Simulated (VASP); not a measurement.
Wanted: the native input for a VASP 6.6.1 run.

* Task: single point
* Functional: PBE
* Potentials or basis: VASP PAW PBE potentials, release 64 (Zn, Si, N)
* Cutoff: 600 eV
* k mesh: 6 × 6 × 4
* Occupations: gaussian, width 0.1 eV
* Spin: no spin polarisation
* Dipole correction: no
* Further INCAR settings: ALGO = Normal; EDIFF = 1e-06; NBANDS = 27

The structure of Zn2SiN2 lies in POSCAR:

```
Zn2SiN2
1.0
    5.0126661610      0.0000000000      0.0000000000
   -2.5063330805      4.3410962361      0.0000000000
    0.0000000000      0.0000000000      3.5783423632
Zn Si N
2 1 2
Direct
    0.3333333333      0.6666666667      0.5000000000
    0.6666666667      0.3333333333      0.5000000000
    0.0000000000      0.0000000000      0.5000000000
    0.3333333333      0.6666666667      0.0000000000
    0.6666666667      0.3333333333      0.0000000000
```

The cell was generated, and may not be a known phase.

The input as run:

INCAR

```
PREC = Accurate
ENCUT = 600
EDIFF = 1E-6
ISMEAR = 0
SIGMA = 0.1
LREAL = False
LASPH = True
NELM = 120
ALGO = Normal
ISIF = 2
LWAVE = False
LCHARG = False
GGA = PE
NBANDS = 27
GGA_COMPAT = False
```

KPOINTS

```
regular mesh
0
Gamma
  6 6 4
```

Potentials or basis: VASP PAW PBE potentials, release 64 (Zn, Si, N).

Launch:

```sh
$ cat potpaw_PBE.64/Zn/POTCAR potpaw_PBE.64/Si/POTCAR potpaw_PBE.64/N/POTCAR > POTCAR
$ mpirun -np 1 vasp_std > vasp.out
```

It gave:

```json
{"Pressure": "0.8 GPa", "Band gap on the k mesh": "zero (bands 19 and 20 overlap by 0.78 eV)"}
```

Caveat: the k points lie up to 0.44 Å⁻¹ apart, too coarse for converged energies and pressures of a metal.

Run time: 100 s on 1 thread of Intel Xeon 8259CL, with other jobs on the host, peak memory 0.23 GiB.
